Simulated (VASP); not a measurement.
Sr2SO: G0W0 quasiparticle levels with LDA

The system is Sr2SO.

```xyz
4
Lattice="4.0209 0.0000 0.0000 0.0000 4.0209 0.0000 0.0000 0.0000 5.6919" Properties=species:S:1:pos:R:3 pbc="T T T"
O     0.0000    0.0000    0.0000
Sr    0.0000    0.0000    2.8459
Sr    2.0104    2.0104    0.0000
S     2.0104    2.0104    2.8459
```

```
Program                         : VASP 6.6.1
Task                            : G0W0 quasiparticle levels
Functional                      : LDA
Potentials or basis             : VASP PAW LDA potentials, release 64 (O_GW, Sr_sv_GW, S_GW)
Cutoff                          : 500 eV
k mesh                          : 4 × 4 × 2
Occupations                     : gaussian, width 0.01 eV
Spin                            : no spin polarisation
Dipole correction               : no
GW scheme                       : G0W0
GW iterations                   : 1
Cutoff of the response function : 140
Frequency points                : 96
Empty bands                     : 346
Further INCAR settings          : ALGO = EVGW0; EDIFF = 1e-08; NBANDS = 362
```

* Quasiparticle gap: 3.44 eV
* Least direct quasiparticle gap: 3.44 eV
* Band gap of the starting levels on the mesh: 2.11 eV
* Least direct gap of the starting levels on the mesh: 2.11 eV

Run time: 15 min on 1 thread of AMD EPYC 9R45 96-Core Processor (Zen 5) (shared host), peak memory 1.7 GiB.

Caveat: the k points lie up to 0.55 Å⁻¹ apart; bands, screening cutoff and mesh are small and nothing is extrapolated, so the quasiparticle values aren't converged.
